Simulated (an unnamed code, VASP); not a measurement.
# Cd in VASP and in the unnamed code

```
CELL_PARAMETERS angstrom
2.95888 0.00000 0.00000
-1.47944 2.56246 0.00000
0.00000 0.00000 5.57995
ATOMIC_POSITIONS crystal
Cd 0.33333 0.66667 0.25000
Cd 0.66667 0.33333 0.75000
```

Change from the starting cell: volume scaled by 0.98, crystal datasets.

Alike in both runs: task electric field gradients; functional PBEsol; k mesh 14 × 14 × 7; occupations fermi-dirac, width 0.05 eV; no spin polarisation.

|  | VASP | unnamed code |
| --- | --- | --- |
| version | VASP 6.6.1 | unnamed code |
| potentials or method | VASP PAW PBE potentials, release 64 (Cd), cutoff 520 eV | all-electron PAW with datasets made for the crystal, scalar-relativistic |

|  | VASP | unnamed code | unnamed code less VASP |
| --- | --- | --- | --- |
| pressure (GPa) | 0.1 | -0.3 | -0.38 |
| traceless stress, the component that is largest in VASP (GPa) | -0.70 | -0.53 | +0.167 |
| size of Vzz on the site where it differs most (V/Å²) | 84.7 | 79.3 | -5.41 |

VASP's potentials were made for PBE, not for PBEsol. The unnamed code ran all-electron here, and VASP with PAW potentials.

How long it took:

- unnamed code: 5.2 s of wall time on 1 thread of an Intel Xeon 6975P-C (Granite Rapids), started by `dft run input.yaml --threads 1 --pin off --max-ram 3072MiB --backend cpu --events-out ev --progress --plain --runs-dir out`.

Each run was timed once on a shared host, so it is rough. A run may also have computed things that aren't shown. The unnamed code was a development build. These times show the scale of the cost.
